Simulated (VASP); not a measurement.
# AlC3 (Fm-3m) in VASP: single point with PBE

Aim: the single point of AlC3 with PBE.

Program: VASP 6.6.1. These are calculated values, not measurements. Logs are shortened: lines on timing, memory, paths and dates and some standing lists are left out, and cuts for length are marked.

## Step 1: The cell of the first run

The structure is cubic, space group Fm-3m (No. 225). The conventional cell has a = 5.190 Å, b = 5.190 Å, c = 5.190 Å, α = 90.00°, β = 90.00°, γ = 90.00°. Al (site symmetry m-3m) has 14 C at 2.25 to 2.59 Å within 3.0 Å. Within 3.0 Å of C (site symmetry m-3m) lie 8 C at 2.25 Å and 6 Al at 2.59 Å. Within 3.0 Å of C (site symmetry -43m) lie 4 Al at 2.25 Å and 10 C at 2.25 to 2.59 Å.

## Step 2: Single point, PBE

File INCAR:

```
SYSTEM = AlC3
ALGO = Normal
EDIFF = 1E-6
ENCUT = 600
GGA = PE
GGA_COMPAT = .FALSE.
ISIF = 2
ISMEAR = 0
LASPH = .TRUE.
LCHARG = .FALSE.
LREAL = .FALSE.
LWAVE = .FALSE.
NBANDS = 16
NELM = 120
PREC = Accurate
SIGMA = 0.1
```

File KPOINTS:

```
k-points
0
G
  6 6 6
  0 0 0
```

File POSCAR:

```
AlC3
1.0
    0.0000000000      2.5948696193      2.5948696193
    2.5948696193      0.0000000000      2.5948696193
    2.5948696193      2.5948696193      0.0000000000
Al C
1 3
Direct
    0.0000000000      0.0000000000      0.0000000000
    0.5000000000      0.5000000000      0.5000000000
    0.2500000000      0.2500000000      0.2500000000
    0.7500000000      0.7500000000      0.7500000000
```

Potentials or basis: VASP PAW PBE potentials, release 64 (Al, C).

On the command line:

```sh
$ cat potpaw_PBE.64/Al/POTCAR potpaw_PBE.64/C/POTCAR > POTCAR
$ mpirun -np 1 vasp_std > vasp.out
```

OUTCAR:

```text
SYSTEM = AlC3
   EDIFF = 1E-6
   ENCUT = 600
   GGA = PE
   ISIF = 2
   ISMEAR = 0
   LASPH = .TRUE.
   LREAL = .FALSE.
   NELM = 120
   PREC = Accurate

 ion  position               nearest neighbor table
   1  0.000  0.000  0.000-   4 2.25   4 2.25   4 2.25   3 2.25   4 2.25   3 2.25   3 2.25   3 2.25
                             2 2.59   2 2.59   2 2.59   2 2.59   2 2.59   2 2.59
   2  0.500  0.500  0.500-   1 2.59   1 2.59   1 2.59   1 2.59   1 2.59   1 2.59
   3  0.250  0.250  0.250-   1 2.25   1 2.25   1 2.25   1 2.25
   4  0.750  0.750  0.750-   1 2.25   1 2.25   1 2.25   1 2.25

  LATTYP: Found a face centered cubic cell.
 ALAT       =     5.1897392386

  Lattice vectors:

 A1 = (   0.0000000000,   2.5948696193,   2.5948696193)
 A2 = (   2.5948696193,   0.0000000000,   2.5948696193)
 A3 = (   2.5948696193,   2.5948696193,   0.0000000000)

Analysis of symmetry for initial positions (statically):
=====================================================================
 Subroutine PRICEL returns:
 Original cell was already a primitive cell.

 Routine SETGRP: Setting up the symmetry group for a
 face centered cubic supercell.

 Subroutine GETGRP returns: Found 48 space group operations
 (whereof 48 operations were pure point group operations)
 out of a pool of 48 trial point group operations.

The static configuration has the point symmetry O_h .

Analysis of symmetry for dynamics (positions and initial velocities):
=====================================================================
 Subroutine PRICEL returns:
 Original cell was already a primitive cell.

 Routine SETGRP: Setting up the symmetry group for a
 face centered cubic supercell.

 Subroutine GETGRP returns: Found 48 space group operations
 (whereof 48 operations were pure point group operations)
 out of a pool of 48 trial point group operations.

The dynamic configuration has the point symmetry O_h .

 Subroutine INISYM returns: Found 48 space group operations
 (whereof 48 operations are pure point group operations),
 and found     1 'primitive' translations

----------------------------------------------------------------------------------------

                                     Primitive cell

  volume of cell :      34.9443

  direct lattice vectors                    reciprocal lattice vectors
     0.000000000  2.594869619  2.594869619    -0.192687909  0.192687909  0.192687909
     2.594869619  0.000000000  2.594869619     0.192687909 -0.192687909  0.192687909
     2.594869619  2.594869619  0.000000000     0.192687909  0.192687909 -0.192687909

  length of vectors
     3.669699808  3.669699808  3.669699808     0.333745248  0.333745248  0.333745248

  position of ions in fractional coordinates (direct lattice)
     0.000000000  0.000000000  0.000000000
     0.500000000  0.500000000  0.500000000
     0.250000000  0.250000000  0.250000000
     0.750000000  0.750000000  0.750000000

  ion indices of the primitive-cell ions
   primitive index   ion index
                 1           1
                 2           2
                 3           3
                 4           4

----------------------------------------------------------------------------------------

 KPOINTS: k-points

Automatic generation of k-mesh.
 Grid dimensions read from file:
 generate k-points for:    6    6    6

 Generating k-lattice:

  Cartesian coordinates                     Fractional coordinates (reciprocal lattice)
    -0.032114651  0.032114651  0.032114651     0.166666667  0.000000000  0.000000000
     0.032114651 -0.032114651  0.032114651     0.000000000  0.166666667  0.000000000
     0.032114651  0.032114651 -0.032114651     0.000000000  0.000000000  0.166666667

  Length of vectors
     0.055624208  0.055624208  0.055624208

  Shift w.r.t. Gamma in fractional coordinates (k-lattice)
     0.000000000  0.000000000  0.000000000

 Subroutine IBZKPT returns following result:
 ===========================================

 Found     16 irreducible k-points:

 Following reciprocal coordinates:
            Coordinates               Weight
  0.000000  0.000000  0.000000      1.000000
  0.166667  0.000000  0.000000      8.000000
  0.333333  0.000000  0.000000      8.000000
  0.500000  0.000000  0.000000      4.000000
  0.166667  0.166667  0.000000      6.000000
  0.333333  0.166667  0.000000     24.000000
[... 8 lines left out ...]
 -0.333333  0.333333  0.166667     24.000000
 -0.333333  0.500000  0.166667     12.000000
   k-points           NKPTS =     16   k-points in BZ     NKDIM =     16   number of bands    NBANDS=     16
   number of dos      NEDOS =    301   number of ions     NIONS =      4
   total plane-waves  NPLWV =  27000
   dimension x,y,z NGX =    30 NGY =   30 NGZ =   30
   dimension x,y,z NGXF=    60 NGYF=   60 NGZF=   60
   ions per type =               1   3
   NGX,Y,Z   is equivalent  to a cutoff of  13.59, 13.59, 13.59 a.u.
   NGXF,Y,Z  is equivalent  to a cutoff of  27.18, 27.18, 27.18 a.u.
 SYSTEM =  AlC3
   PREC   = accura    normal or accurate (medium, high low for compatibility)
   ISTART =      0    job   : 0-new  1-cont  2-samecut
   ICHARG =      2    charge: 1-file 2-atom 10-const
   ISPIN  =      1    spin polarized calculation?
   LNONCOLLINEAR =      F non collinear calculations
   LSORBIT =      F    spin-orbit coupling
   LASPH  =      T    aspherical Exc in radial PAW
   ENCUT  =  600.0 eV  44.10 Ry    6.64 a.u.   7.33  7.33  7.33*2*pi/ulx,y,z
   NELM   =    120;   NELMIN=  2; NELMDL= -5     # of ELM steps
   EDIFF  = 0.1E-05   stopping-criterion for ELM
   LREAL  =      F    real-space projection
   EDIFFG = 0.1E-04   stopping-criterion for IOM
   NSW    =      0    number of steps for IOM
   IBRION =     -1    ionic relax: 0-MD 1-quasi-New 2-CG
   NFREE  =      0    steps in history (QN), initial steepest desc. (CG)
   ISIF   =      2    stress and relaxation
   ISYM   =      2    0-nonsym 1-usesym 2-fastsym
   POTIM  = 0.5000    time-step for ionic-motion
   TEBEG  =    0.0;   TEEND  =   0.0 temperature during run
   PSTRESS=    0.0 pullay stress
   NELECT =      15.0000    total number of electrons
   NUPDOWN=      -1.0000    fix difference up-down
   EMIN   =  10.00;   EMAX   =-10.00  energy-range for DOS
   EFERMI =   0.00;   METHOD = LEGACY
   ISMEAR =     0;   SIGMA  =   0.10  broadening in eV -4-tet -1-fermi 0-gaus
   EFERMI_NEDOS =   21; number of points for ismear=-14 and -15
   IALGO  =     38    algorithm
   IMIX   =      4    mixing-type and parameters
     AMIX     =   0.40;   BMIX     =  1.00
     AMIX_MAG =   1.60;   BMIX_MAG =  1.00
  volume/ion in A,a.u.               =       8.74        58.95
  Fermi-wavevector in a.u.,A,eV,Ry     =   1.234941  2.333701 20.749979  1.525080
  Thomas-Fermi vector in A             =   2.369611
   LORBIT       =      0    0 simple, 1 ext, 2 COOP (PROOUT), +10 PAW based schemes
   GGA     = PE    functional components
   LHFCALC =     F    Hartree Fock is set to
   AEXX    =    0.0000 exact exchange contribution
   IVDW    =     0    specifies the selected vdW correction
   LEPSILON=     F    determine dielectric tensor
   LRPA    =     F    only Hartree local field effects (RPA)
 non-spin polarized calculation
 Gauss-broadening in eV      SIGMA  =   0.10
  energy-cutoff  :      600.00
  volume of cell :       34.94
 maximum number of plane-waves:      1211
 NGX is ok and might be reduce to    30
   NGX = 15   NGY = 15   NGZ = 15

 number of electron      15.0000000 magnetization

 Free energy of the ion-electron system (eV)
  ---------------------------------------------------
  ext. energy  EPLUGINS =         0.00000000
  ---------------------------------------------------
  free energy    TOTEN  =       -19.95517005 eV

  energy without entropy =      -19.94349903  energy(sigma->0) =      -19.94933454

 E-fermi :   8.2157     XC(G=0): -12.0229

 val. band max:        8.1972721771   @ k =  -0.3333   0.1667   0.0000
 cond. band min:       8.4497958363   @ k =  -0.3333   0.3333   0.0000
 fundamental gap:      0.2525236592
 Fermi energy:         8.2156975467

 k-point     1 :       0.0000    0.0000    0.0000
  band No.  band energies     occupation
      1      -8.4016      2.00000
      2       1.9598      2.00000
      3       3.8939      2.00000
      4       5.1311      2.00000
      5       5.1311      2.00000
      6       5.1311      2.00000
[... 8 lines left out ...]
     15      16.9205      0.00000
     16      19.8305      0.00000

 k-point     2 :       0.1667    0.0000    0.0000
  band No.  band energies     occupation
      1      -8.0130      2.00000
      2       0.5710      2.00000
      3       2.6177      2.00000
      4       4.5041      2.00000
      5       4.5041      2.00000
      6       5.1968      2.00000
[... 8 lines left out ...]
     15      17.9486      0.00000
     16      19.3631      0.00000

 k-point     3 :       0.3333    0.0000    0.0000
  band No.  band energies     occupation
      1      -6.8712      2.00000
      2      -2.2662      2.00000
      3       1.9151      2.00000
      4       4.0116      2.00000
      5       4.0116      2.00000
      6       5.5949      2.00000
[... 8 lines left out ...]
     15      18.1198      0.00000
     16      20.8449      0.00000

 k-point     4 :       0.5000    0.0000    0.0000
  band No.  band energies     occupation
      1      -5.4445      2.00000
      2      -4.3402      2.00000
      3       1.7230      2.00000
      4       3.8907      2.00000
      5       3.8907      2.00000
      6       5.5177      2.00000
[... 8 lines left out ...]
     15      17.5133      0.00000
     16      22.5269      0.00000

 k-point     5 :       0.1667    0.1667    0.0000
  band No.  band energies     occupation
      1      -7.8837      2.00000
      2       0.8662      2.00000
      3       2.1294      2.00000
      4       3.3231      2.00000
      5       3.3231      2.00000
      6       6.4087      2.00000
[... 8 lines left out ...]
     15      18.1810      0.00000
     16      19.4902      0.00000

 k-point     6 :       0.3333    0.1667    0.0000
  band No.  band energies     occupation
      1      -6.9915      2.00000
      2      -1.1172      2.00000
      3       0.7807      2.00000
      4       2.7137      2.00000
      5       3.3553      2.00000
      6       6.0127      2.00000
[... 8 lines left out ...]
     15      18.5720      0.00000
     16      20.0059      0.00000
[... 115 lines left out ...]
 k-point    13 :       0.5000    0.5000    0.0000
  band No.  band energies     occupation
      1      -4.2109      2.00000
      2      -3.6000      2.00000
      3      -0.7452      2.00000
      4       1.3707      2.00000
      5       1.3707      2.00000
      6       3.7058      2.00000
[... 8 lines left out ...]
     15      20.9397      0.00000
     16      20.9397      0.00000

 k-point    14 :       0.5000    0.3333    0.1667
  band No.  band energies     occupation
      1      -5.8757      2.00000
      2      -1.8505      2.00000
      3      -1.1943      2.00000
      4       1.4038      2.00000
      5       4.1841      2.00000
      6       5.7523      2.00000
[... 8 lines left out ...]
     15      19.6379      0.00000
     16      20.0959      0.00000

 k-point    15 :      -0.3333    0.3333    0.1667
  band No.  band energies     occupation
      1      -4.4538      2.00000
      2      -3.5555      2.00000
      3      -1.5706      2.00000
      4       0.7846      2.00000
      5       4.9656      2.00000
      6       5.2231      2.00000
[... 8 lines left out ...]
     15      19.9962      0.00000
     16      21.0498      0.00000

 k-point    16 :      -0.3333    0.5000    0.1667
  band No.  band energies     occupation
      1      -3.7258      2.00000
      2      -3.4066      2.00000
      3      -2.3170      2.00000
      4       0.1835      2.00000
      5       3.7567      2.00000
      6       5.8491      2.00000
[... 8 lines left out ...]
     15      20.4769      0.00000
     16      20.6410      0.00000

------------------------ aborting loop because EDIFF is reached ----------------------------------------

  FORCE on cell =-STRESS in cart. coord.  units (eV):
  Direction    XX          YY          ZZ          XY          YZ          ZX
  --------------------------------------------------------------------------------------
  -------------------------------------------------------------------------------------
  Total       -0.1058361     -0.1058361     -0.1058361      0.0000000      0.0000000      0.0000000
  in kB       -4.8525249     -4.8525249     -4.8525249      0.0000000      0.0000000      0.0000000
  external PRESSURE =      -4.8525249 kB  Pullay stress =       0.0000000 kB

 VOLUME and BASIS-vectors are now :
 -----------------------------------------------------------------------------
  energy-cutoff  :      600.00
  volume of cell :       34.94
      direct lattice vectors                 reciprocal lattice vectors
     0.000000000  2.594869619  2.594869619    -0.192687909  0.192687909  0.192687909
     2.594869619  0.000000000  2.594869619     0.192687909 -0.192687909  0.192687909
     2.594869619  2.594869619  0.000000000     0.192687909  0.192687909 -0.192687909

 POSITION                                       TOTAL-FORCE (eV/Angst)
 -----------------------------------------------------------------------------------
      0.00000      0.00000      0.00000        -0.000000     -0.000000     -0.000000
      2.59487      2.59487      2.59487        -0.000000     -0.000000     -0.000000
      1.29743      1.29743      1.29743        -0.000000     -0.000000     -0.000000
      3.89230      3.89230      3.89230         0.000000      0.000000      0.000000
 -----------------------------------------------------------------------------------
    total drift:                                0.000000     -0.000000      0.000000

  FREE ENERGIE OF THE ION-ELECTRON SYSTEM (eV)
  ---------------------------------------------------
  free  energy   TOTEN  =       -19.9551700539 eV

  energy  without entropy=      -19.9434990345  energy(sigma->0) =      -19.94933454
```

Wall time 11 s (1 thread of Intel Xeon (Emerald Rapids), shared host); peak memory 0.16 GiB.

What came out:

```yaml
Free_energy: -19.9552 eV
Pressure: -0.5 GPa
Band_gap_on_the_k_mesh: zero (an odd number of electrons rules out a gap without spin polarisation)
```

Caveat: an odd number of electrons without spin polarisation forces a metal; a magnetic or distorted state may lie lower.

The gap in the log of VASP goes by the Fermi energy; the results here count the filled bands.